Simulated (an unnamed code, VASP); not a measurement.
ZnS in VASP and in the unnamed code

```xyz
2
Lattice="0.0000 2.7020 2.7020 2.7020 0.0000 2.7020 2.7020 2.7020 0.0000" Properties=species:S:1:pos:R:3 pbc="T T T"
Zn    4.0530    4.0530    4.0530
S     0.0000    0.0000    0.0000
```

Alike in both runs: task single point; functional PBE-based screened hybrid with a share of 0.05 of exact exchange and HFSCREEN = 0.2; k mesh 5 × 5 × 5; occupations fermi-dirac, width 0.05 eV; no spin polarisation.

|  | VASP | unnamed code |
| --- | --- | --- |
| version | VASP 6.6.1 | unnamed code |
| potentials or method | VASP PAW PBE potentials, release 64 (Zn, S) | unnamed-code PAW |
| plane-wave cutoff (eV) | 520 | 420 |
| valence electrons in the cell | 18 | 18 |

The unnamed code gave:

| Quantity | Value |
| --- | --- |
| gap on the k mesh at the Fermi level (eV) | 2.35 |
| least direct gap on the mesh (eV) | 2.35 |
| pressure (GPa) | 1.5 |

Question: Which values does VASP return?

Answer: gap on the k mesh at the Fermi level (eV): 2.35; least direct gap on the mesh (eV): 2.35; pressure (GPa): 1.6.

VASP's potentials were made for PBE, not for PBE-based screened hybrid.

Noted on the unnamed code's run: odd divisions of the mesh miss points on the zone boundary, where band edges often lie, so the gap on the mesh can be too wide.

Time and hardware:

- unnamed code: 11 s of wall time on 2 threads of an AMD EPYC 7R32 (Zen 2), started by `dft run input.yaml --threads 2 --pin off --max-ram 5632MiB --backend cpu --events-out ev --progress --plain --runs-dir out`.

Each run was timed once on a host shared with other jobs, which can slow it. A run may also have computed things that aren't shown. The unnamed code was a development build.
